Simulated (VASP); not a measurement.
Wanted: the native input for a VASP 6.6.1 run.

```yaml
Task: single point
Functional: HSE06
Potentials_or_basis: VASP PAW PBE potentials, release 64 (Ra_sv, S)
Cutoff: 520 eV
k_mesh: 4 × 4 × 4
Occupations: gaussian, width 0.05 eV
Spin: no spin polarisation
Dipole_correction: no
Grid_for_exact_exchange_PRECFOCK: Normal
Further_INCAR_settings: ALGO = Normal; EDIFF = 1e-06; NBANDS = 15
Share_of_exact_exchange: 0.25
Screening_parameter: 0.2079 1/Å
```

RaS:

```xyz
2
Lattice="0.0000 3.2553 3.2553 3.2553 0.0000 3.2553 3.2553 3.2553 0.0000" Properties=species:S:1:pos:R:3 pbc="T T T"
Ra    3.2553    3.2553    3.2553
S     0.0000    0.0000    0.0000
```

One way to write it, as run:

POSCAR

```
RaS
1.0
    0.0000000000      3.2553329716      3.2553329716
    3.2553329716      0.0000000000      3.2553329716
    3.2553329716      3.2553329716      0.0000000000
Ra S
1 1
Direct
    0.5000000000      0.5000000000      0.5000000000
    0.0000000000      0.0000000000      0.0000000000
```

INCAR.step1

```
SYSTEM = RaS
PREC = Accurate
ENCUT = 520
EDIFF = 1E-5
ISMEAR = 0
SIGMA = 0.05
LREAL = .False.
LASPH = .True.
NELM = 100
ALGO = Normal
ISIF = 2
LWAVE = .True.
NBANDS = 15
GGA = PE
```

INCAR.step2

```
SYSTEM = RaS
PREC = Accurate
ENCUT = 520
EDIFF = 1E-6
ISMEAR = 0
SIGMA = 0.05
LREAL = .False.
LASPH = .True.
NELM = 100
ALGO = Normal
ISIF = 2
LWAVE = .False.
LCHARG = .True.
GGA = PE
LHFCALC = .True.
HFSCREEN = 0.2079
PRECFOCK = Normal
LELF = .True.
LVHAR = .True.
NBANDS = 15
ISTART = 1
```

KPOINTS

```
Automatic mesh
0
Gamma
  4 4 4
  0 0 0
```

Potentials or basis: VASP PAW PBE potentials, release 64 (Ra_sv, S).

Run with:

```console
$ cat potpaw_PBE.64/Ra_sv/POTCAR potpaw_PBE.64/S/POTCAR > POTCAR
$ cp INCAR.step1 INCAR
$ mpirun -np 1 vasp_std > vasp.out
$ cp INCAR.step2 INCAR
$ mpirun -np 1 vasp_std > vasp.out
```

It gave:

| Property | Result |
| --- | --- |
| Pressure | 1.8 GPa |
| Band gap on the k mesh | 3.24 eV |

Caveat: the PAW data sets were made with another functional, which shifts forces and pressure a little; spin-orbit coupling is left out, which moves the levels of the heavy elements.

Run time: 8.5 min on 1 thread of Intel(R) Xeon(R) Platinum 8259CL CPU @ 2.50GHz (Skylake/Cascade Lake) (shared host), peak memory 0.32 GiB.
